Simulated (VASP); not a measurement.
A run of VASP 6.6.1:

INCAR

```
  PREC = Accurate
  ENCUT = 520
  EDIFF = 1E-7
  ISMEAR = -1
  SIGMA = 0.03
  LREAL = False
  LASPH = True
  NELM = 150
  ALGO = Normal
  ISIF = 2
  LWAVE = False
  LCHARG = True
  ISPIN = 2
  MAGMOM = 1.5 0
  LORBIT = 11
  LMAXMIX = 4
  GGA = PE
  LELF = True
  LVHAR = True
  NBANDS = 19
```

Contents of KPOINTS:

```
Automatic mesh
0
Gamma
  16 16 16
```

POSCAR

```
NiO
1.0
    0.0000000000      2.1084809331      2.1084809331
    2.1084809331      0.0000000000      2.1084809331
    2.1084809331      2.1084809331      0.0000000000
Ni O
1 1
Direct
    0.0000000000      0.0000000000      0.0000000000
    0.5000000000      0.5000000000      0.5000000000
```

Potentials or basis: VASP PAW PBE potentials, release 64 (Ni, O).

Run with:

```sh
$ cat potpaw_PBE.64/Ni/POTCAR potpaw_PBE.64/O/POTCAR > POTCAR
$ mpirun -np 1 vasp_std > vasp.out
```

Hardware: 1 thread of AMD EPYC 7R43 64-Core Processor (Zen 3), with other jobs on the host.

Task: Estimate the wall time of this run.

Result: Wall time 2.8 min on 1 thread of AMD EPYC 7R43 64-Core Processor (Zen 3) (shared host), peak memory 0.17 GiB. Counts: scf iterations 18, k points 145.
